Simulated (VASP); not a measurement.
# Al19Si in VASP: single point with PBE

Aim: the single point of Al19Si with PBE.

Program: VASP 6.6.1. These are calculated values, not measurements. Logs are shortened: lines on timing, memory, paths and dates and some standing lists are left out, and cuts for length are marked.

**1. The cell of the first run**

The cell holds a slab with vacuum, 20 atoms: a = 5.715 Å, b = 5.715 Å, c = 21.332 Å, α = 90.00°, β = 90.00°, γ = 120.00°.

**2. Single point, PBE**

The input, INCAR:

```
PREC     = Accurate       # precision mode
ENCUT    = 400            # plane-wave cutoff, eV
EDIFF    = 1E-6           # SCF threshold, eV
ISMEAR   = 1              # smearing method
SIGMA    = 0.1            # smearing width, eV
LREAL    = F              # projectors in reciprocal space
LASPH    = T              # aspherical terms in the spheres
NELM     = 120            # most SCF steps
ALGO     = Normal         # electronic algorithm
ISIF     = 2              # what is computed and relaxed
LWAVE    = F              # write WAVECAR
LCHARG   = F              # write CHGCAR
LDIPOL   = T            
IDIPOL   = 3            
DIPOL    = 0.5 0.5 0.500
GGA      = PE             # functional
NBANDS   = 46             # bands
GGA_COMPAT= F            
NELMDL   = -8
```

The input, KPOINTS:

```
Automatic mesh
0
Gamma
  12 12 1
```

The input, POSCAR:

```
Al19Si
1.0
    5.7145624604      0.0000000290      0.0000000000
   -2.8572812553      4.9489562477      0.0000000000
    0.0000000000      0.0000000000     21.3318491329
Al Si
19 1
Direct
    0.0000000000      0.0000000000      0.2802338644
   -0.0004950315      0.4997524842      0.2796184823
    0.5002475158      1.0004950315      0.2796184823
    0.5002475158      0.4997524842      0.2796184823
    0.3339872683      0.1669936342      0.3912074055
    0.3333333333      0.6666666667      0.3909395147
    0.8330063658      0.1669936342      0.3912074055
    0.8330063658      0.6660127317      0.3912074055
    0.6666668533      0.8333334267      0.4999990968
    0.1666665733      0.3333331467      0.4999990968
    0.1666665733      0.8333334267      0.4999990968
   -0.0006525874      0.4996737063      0.6087906599
    0.0000000000      0.0000000000      0.6090586098
    0.5003262937      0.4996737063      0.6087906599
    0.5003262937      0.0006525874      0.6087906599
    0.3333333333      0.6666666667      0.7197638593
    0.3338281192      0.1669140596      0.7203794320
    0.8330859404      0.6661718808      0.7203794320
    0.8330859404      0.1669140596      0.7203794320
    0.6666666667      0.3333333333      0.5000000732
```

Potentials or basis: VASP PAW PBE potentials, release 64 (Al, Si).

Launch:

```bash
$ cat potpaw_PBE.64/Al/POTCAR potpaw_PBE.64/Si/POTCAR > POTCAR
$ mpirun -np 1 vasp_std > vasp.out
```

OUTCAR:

```text
PREC = Accurate
   ENCUT = 400
   EDIFF = 1E-6
   ISMEAR = 1
   LREAL = F
   LASPH = T
   NELM = 120
   ISIF = 2
   GGA = PE
   NELMDL = -8

 ion  position               nearest neighbor table
   1  0.000  0.000  0.280-   2 2.86   3 2.86   4 2.86   4 2.86   2 2.86   3 2.86   8 2.89   5 2.89
                             7 2.89
   2  1.000  0.500  0.280-   3 2.85   4 2.85   1 2.86   1 2.86   3 2.86   4 2.86   6 2.89   7 2.89
                             8 2.89
   3  0.500  0.000  0.280-   4 2.85   2 2.85   1 2.86   1 2.86   4 2.86   2 2.86   6 2.89   7 2.89
                             5 2.89
   4  0.500  0.500  0.280-   3 2.85   2 2.85   1 2.86   1 2.86   3 2.86   2 2.86   6 2.89   5 2.89
                             8 2.89
   5  0.334  0.167  0.391-  20 2.85  11 2.85  10 2.85   8 2.85   7 2.85   6 2.86   6 2.86   8 2.86
                             7 2.86   1 2.89   4 2.89   3 2.89
   6  0.333  0.667  0.391-  10 2.85  11 2.85   9 2.85   5 2.86   5 2.86   7 2.86   7 2.86   8 2.86
                             8 2.86   3 2.89   2 2.89   4 2.89
   7  0.833  0.167  0.391-  20 2.85   9 2.85  10 2.85   8 2.85   5 2.85   6 2.86   6 2.86   8 2.86
                             5 2.86   1 2.89   2 2.89   3 2.89
   8  0.833  0.666  0.391-  20 2.85   9 2.85  11 2.85   7 2.85   5 2.85   6 2.86   6 2.86   7 2.86
                             5 2.86   1 2.89   4 2.89   2 2.89
   9  0.667  0.833  0.500-  15 2.85  14 2.85   7 2.85   8 2.85  13 2.85   6 2.85  10 2.86  11 2.86
[... 9 lines left out ...]
  14  0.500  0.500  0.609-  20 2.85   9 2.85  10 2.85  15 2.85  12 2.85  13 2.86  13 2.86  15 2.86
                            12 2.86  16 2.89  17 2.89  18 2.89
  15  0.500  0.001  0.609-  20 2.85   9 2.85  11 2.85  14 2.85  12 2.85  13 2.86  13 2.86  14 2.86
                            12 2.86  16 2.89  17 2.89  19 2.89
  16  0.333  0.667  0.720-  17 2.86  18 2.86  19 2.86  19 2.86  17 2.86  18 2.86  15 2.89  12 2.89
                            14 2.89
  17  0.334  0.167  0.720-  18 2.85  19 2.85  16 2.86  16 2.86  18 2.86  19 2.86  13 2.89  14 2.89
                            15 2.89
  18  0.833  0.666  0.720-  19 2.85  17 2.85  16 2.86  16 2.86  19 2.86  17 2.86  13 2.89  12 2.89
                            14 2.89
  19  0.833  0.167  0.720-  18 2.85  17 2.85  16 2.86  16 2.86  18 2.86  17 2.86  13 2.89  12 2.89
                            15 2.89
  20  0.667  0.333  0.500-  15 2.85  12 2.85  14 2.85   7 2.85   8 2.85   5 2.85   9 2.86  10 2.86
                            11 2.86  11 2.86   9 2.86  10 2.86

  LATTYP: Found a hexagonal cell.
 ALAT       =     5.7145624604
 C/A-ratio  =     3.7328928121

  Lattice vectors:

 A1 = (   5.7145624604,   0.0000000290,   0.0000000000)
 A2 = (  -2.8572812553,   4.9489562477,   0.0000000000)
 A3 = (   0.0000000000,   0.0000000000,  21.3318491329)

Analysis of symmetry for initial positions (statically):
=====================================================================
 Subroutine PRICEL returns:
[... 174 lines left out ...]
     AMIX     =   0.40;   BMIX     =  1.00
     AMIX_MAG =   1.60;   BMIX_MAG =  1.00
  volume/ion in A,a.u.               =      30.16       203.56
  Fermi-wavevector in a.u.,A,eV,Ry     =   0.762681  1.441259  7.914274  0.581683
  Thomas-Fermi vector in A             =   1.862196
   LORBIT       =      0    0 simple, 1 ext, 2 COOP (PROOUT), +10 PAW based schemes
   GGA     = PE    functional components
   LHFCALC =     F    Hartree Fock is set to
   AEXX    =    0.0000 exact exchange contribution
   IVDW    =     0    specifies the selected vdW correction
   LEPSILON=     F    determine dielectric tensor
   LRPA    =     F    only Hartree local field effects (RPA)
 non-spin polarized calculation
 Methfessel and Paxton  Order N= 1 SIGMA  =   0.10
  energy-cutoff  :      400.00
  volume of cell :      603.29
 maximum number of plane-waves:     11025
 NGX is ok and might be reduce to    40

 number of electron      61.0000000 magnetization

 dipolmoment           0.000000      0.000000      0.001297 electrons x Angstroem

 Free energy of the ion-electron system (eV)
  ---------------------------------------------------
  ext. energy  EPLUGINS =         0.00000000
  ---------------------------------------------------
  free energy    TOTEN  =       -73.23840533 eV

  energy without entropy =      -73.23706998  energy(sigma->0) =      -73.23796021

 E-fermi :   2.6035     XC(G=0):  -6.4670

 val. band max:        2.6022884666   @ k =   0.2500   0.1667   0.0000
 cond. band min:       2.6237681224   @ k =   0.3333   0.1667   0.0000
 fundamental gap:      0.0214796558
 Fermi energy:         2.6035096439

 k-point     1 :       0.0000    0.0000    0.0000
  band No.  band energies     occupation
      1      -8.6156      2.00000
      2      -7.5399      2.00000
      3      -6.6624      2.00000
      4      -5.0275      2.00000
      5      -3.7384      2.00000
      6      -2.9002      2.00000
[... 844 lines left out ...]
     41       5.1897      0.00000
     42       5.1910      0.00000
 [bands above 42 left out]

------------------------ aborting loop because EDIFF is reached ----------------------------------------

 vacuum level on the upper side and lower side of the slab       (xc-potential included)        -0.338        -0.347

  FORCE on cell =-STRESS in cart. coord.  units (eV):
  Direction    XX          YY          ZZ          XY          YZ          ZX
  --------------------------------------------------------------------------------------
  -------------------------------------------------------------------------------------
  Total       -6.9495328     -6.9495328     -1.7253423     -0.0000000      0.0000000     -0.0000000
  in kB      -18.4561491    -18.4561491     -4.5820597     -0.0000000      0.0000000     -0.0000000
  external PRESSURE =     -13.8314526 kB  Pullay stress =       0.0000000 kB

 VOLUME and BASIS-vectors are now :
 -----------------------------------------------------------------------------
  energy-cutoff  :      400.00
  volume of cell :      603.29
      direct lattice vectors                 reciprocal lattice vectors
     5.714562460  0.000000029  0.000000000     0.174991525  0.101031405  0.000000000
    -2.857281255  4.948956248  0.000000000    -0.000000001  0.202062808  0.000000000
     0.000000000  0.000000000 21.331849133     0.000000000  0.000000000  0.046878261

 POSITION                                       TOTAL-FORCE (eV/Angst)
 -----------------------------------------------------------------------------------
      0.00000      0.00000      5.97791        -0.000000     -0.000000      0.053717
      4.28380      2.47325      5.96478        -0.010520     -0.006074      0.030678
      2.85728      0.00245      5.96478        -0.000000      0.012147      0.030678
      1.43076      2.47325      5.96478         0.010520     -0.006074      0.030678
      1.43144      0.82644      8.34518         0.032089      0.018527      0.019980
     -0.00000      3.29930      8.33946        -0.000000     -0.000000      0.003065
[... 12 lines left out ...]
      4.28380      0.82605     15.36703        -0.010520      0.006074     -0.030678
      2.85728      1.64965     10.66593        -0.000000     -0.000000     -0.000000
 -----------------------------------------------------------------------------------
    total drift:                                0.000000     -0.000000      0.034373

  FREE ENERGIE OF THE ION-ELECTRON SYSTEM (eV)
  ---------------------------------------------------
  free  energy   TOTEN  =       -73.2384053254 eV

  energy  without entropy=      -73.2370699815  energy(sigma->0) =      -73.23796021

 vacuum level on the upper side and lower side of the slab         6.356         6.350
```

OSZICAR:

```text
N       E                     dE             d eps       ncg     rms          rms(c)
DAV:   1     0.133902545408E+03    0.13390E+03   -0.17072E+04  1748   0.807E+02
DAV:   2    -0.634749661318E+02   -0.19738E+03   -0.18527E+03  2284   0.143E+02
DAV:   3    -0.752021030846E+02   -0.11727E+02   -0.11302E+02  2320   0.332E+01
[... 15 lines left out ...]
DAV:  19    -0.732382127486E+02   -0.58684E-03   -0.40932E-05  1942   0.186E-02    0.484E-03
DAV:  20    -0.732383875989E+02   -0.17485E-03   -0.11630E-05  2052   0.878E-03    0.167E-03
DAV:  21    -0.732384030187E+02   -0.15420E-04   -0.13546E-06  1614   0.301E-03    0.426E-04
DAV:  22    -0.732384048350E+02   -0.18163E-05   -0.19774E-07  1342   0.148E-03    0.230E-04
DAV:  23    -0.732384053254E+02   -0.49041E-06   -0.85689E-08  1192   0.993E-04
   1 F= -.73238405E+02 E0= -.73237960E+02  d E =-.133534E-02
```

stdout:

```text
POSCAR found type information on POSCAR AlSi
 POSCAR found :  2 types and      20 ions
 scaLAPACK will be used
 -----------------------------------------------------------------------------
|                                                                             |
|                                                                             |
|     You have a (more or less) 'large supercell' and for larger cells it     |
|     might be more efficient to use real-space projection operators.         |
|     Therefore, try LREAL= Auto in the INCAR file.                           |
|     Mind: For very accurate calculation, you might also keep the            |
|     reciprocal projection scheme (i.e. LREAL=.FALSE.).                      |
|                                                                             |
 -----------------------------------------------------------------------------

 LDA part: xc-table for (Slater+PW92), standard interpolation
 POSCAR, INCAR and KPOINTS ok, starting setup
 FFT: planning ... GRIDC
 FFT: planning ... GRID_SOFT
 FFT: planning ... GRID
 WAVECAR not read
 entering main loop
```

Wall time 10 min (1 thread of Intel Xeon (Emerald Rapids), shared host); peak memory 0.65 GiB.

Results:

| Property | Result |
| --- | --- |
| Free energy | -73.2384 eV |
| Largest force | 0.054 eV/Å |
| Band gap on the k mesh | zero (an odd number of electrons rules out a gap without spin polarisation) |

Forces on the atoms (eV/Å):
```
Al   0.000  0.000  0.054
Al  -0.011 -0.006  0.031
Al   0.000  0.012  0.031
Al   0.011 -0.006  0.031
Al   0.032  0.019  0.020
Al   0.000  0.000  0.003
Al  -0.032  0.019  0.020
Al   0.000 -0.037  0.020
Al   0.000  0.000  0.000
Al   0.000  0.000  0.000
Al   0.000  0.000  0.000
Al  -0.032 -0.019 -0.020
Al   0.000  0.000 -0.003
Al   0.032 -0.019 -0.020
Al   0.000  0.037 -0.020
Al   0.000  0.000 -0.054
Al   0.011  0.006 -0.031
Al   0.000 -0.012 -0.031
Al  -0.011  0.006 -0.031
Si   0.000  0.000  0.000
```

The gap in the log of VASP goes by the Fermi energy; the results here count the filled bands.